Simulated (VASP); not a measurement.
The system is Cd2HgTe3.

```
Cd Hg Te
1.0
    -2.19199    2.19199    9.29981
     2.19199   -2.19199    9.29981
     2.19199    2.19199   -9.29981
Cd Hg Te
2 1 3
Cartesian
  0.0000 0.0000 12.3998
  0.0000 0.0000 6.1999
  0.0000 0.0000 0.0000
  0.0000 2.1920 1.5500
  2.1920 0.0000 4.6499
  0.0000 2.1920 7.7498
```

| Quantity | Value |
| --- | --- |
| Program | VASP 6.6.1 |
| Task | relaxation of cell and atoms |
| Functional | PBE |
| Potentials or basis | VASP PAW PBE potentials, release 64 (Cd, Hg, Te) |
| Cutoff | 600 eV |
| k mesh | 6 × 6 × 6 |
| Occupations | gaussian, width 0.1 eV |
| Spin | no spin polarisation |

At the start: pressure 11.7 GPa; volume 29.79 Å³/atom.

How do energy, volume and symmetry change on relaxing?

Over 3 steps the energy falls by 200.1 meV/atom and the volume is 36.42 Å³/atom (+22.3 %); space group I-4m2 (No. 119, to 0.1 Å) before and after.

Step by step:
```csv
step,energy change (eV),largest force (eV/Å),pressure (GPa),volume (Å³)
1,0.0000,0.1788,11.65,178.74
2,-1.0084,0.0153,-2.59,240.83
3,-1.2004,0.0263,0.10,218.54
```

Final structure:
```cif
data_structure
_symmetry_space_group_name_H-M 'P 1'
_symmetry_Int_Tables_number 1
_cell_length_a 10.4794
_cell_length_b 10.4794
_cell_length_c 10.4794
_cell_angle_alpha 154.146
_cell_angle_beta 154.146
_cell_angle_gamma 36.888
_cell_volume 218.54
loop_
_atom_site_label
_atom_site_type_symbol
_atom_site_fract_x
_atom_site_fract_y
_atom_site_fract_z
_atom_site_occupancy
Cd1 Cd 0.66664 0.66664 0.00000 1
Cd2 Cd 0.33336 0.33336 0.00000 1
Hg1 Hg 0.00000 0.00000 0.00000 1
Te1 Te 0.58366 0.08366 0.50000 1
Te2 Te 0.25000 0.75000 0.50000 1
Te3 Te 0.91634 0.41634 0.50000 1
```

Caveat: the volume moved by over 15 % at a fixed basis, so the end points are rough.

The PBE cell relaxation behind this (6 atoms in its input) needed 36 min of wall time on one MPI rank of AMD EPYC 7R13 (Zen 3). Launch command: `mpirun -np 1 vasp_std > vasp.out`. The host was shared with other jobs, which can slow a run.
